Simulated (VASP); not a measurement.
Wanted: the native input for a VASP 6.6.1 run.

| Quantity | Value |
| --- | --- |
| Task | electric field gradients |
| Functional | PBEsol |
| Potentials or basis | VASP PAW PBE potentials, release 64 (Fe) |
| Cutoff | 520 eV |
| k mesh | 17 × 17 × 10 |
| Occupations | fermi-dirac, width 0.08 eV |
| Spin | no spin polarisation |
| Dipole correction | no |
| Further INCAR settings | ALGO = Normal; EDIFF = 1e-08; NBANDS = 15 |

The structure of Fe lies in POSCAR:

```
Fe
1.0
    2.4661896480      0.0000000000      0.0000000000
   -1.2330948240      2.1357828857      0.0000000000
    0.0000000000      0.0000000000      3.8924920371
Fe
2
Direct
    0.3333333333      0.6666666667      0.2500000000
    0.6666666667      0.3333333333      0.7500000000
```

This cell differs from its parent crystal: volume scaled by 1.04.

These files were run (other wordings do the same):

INCAR

```
PREC = Accurate ; ENCUT = 520
EDIFF = 1E-8 ; ISMEAR = -1
SIGMA = 0.08 ; LREAL = F
LASPH = T ; NELM = 60
ALGO = Normal ; ISIF = 2
LWAVE = F ; LCHARG = F
GGA = PS ; LEFG = T
NBANDS = 15
```

KPOINTS

```
Automatic mesh
0
Gamma
  17 17 10
```

Potentials or basis: VASP PAW PBE potentials, release 64 (Fe).

The run is started by

```console
$ cat potpaw_PBE.64/Fe/POTCAR > POTCAR
$ mpirun -np 1 vasp_std > vasp.out
```

It gave:

| Item | Value |
| --- | --- |
| Pressure | -12.9 GPa |
| Band gap on the k mesh | zero (band 8 reaches 7.50 eV, above the bottom of band 9 at 5.69 eV) |

Caveat: without QUAD_EFG the Cq values of the log hold for a quadrupole moment of 1 mb, not for the nuclei; the PAW data sets were made with another functional, which shifts forces and pressure a little; the run has no spin polarisation.

It took 43 s on 1 thread of Intel(R) Xeon(R) Platinum 8124M CPU @ 3.00GHz (Skylake/Cascade Lake) (shared host), peak memory 0.17 GiB.
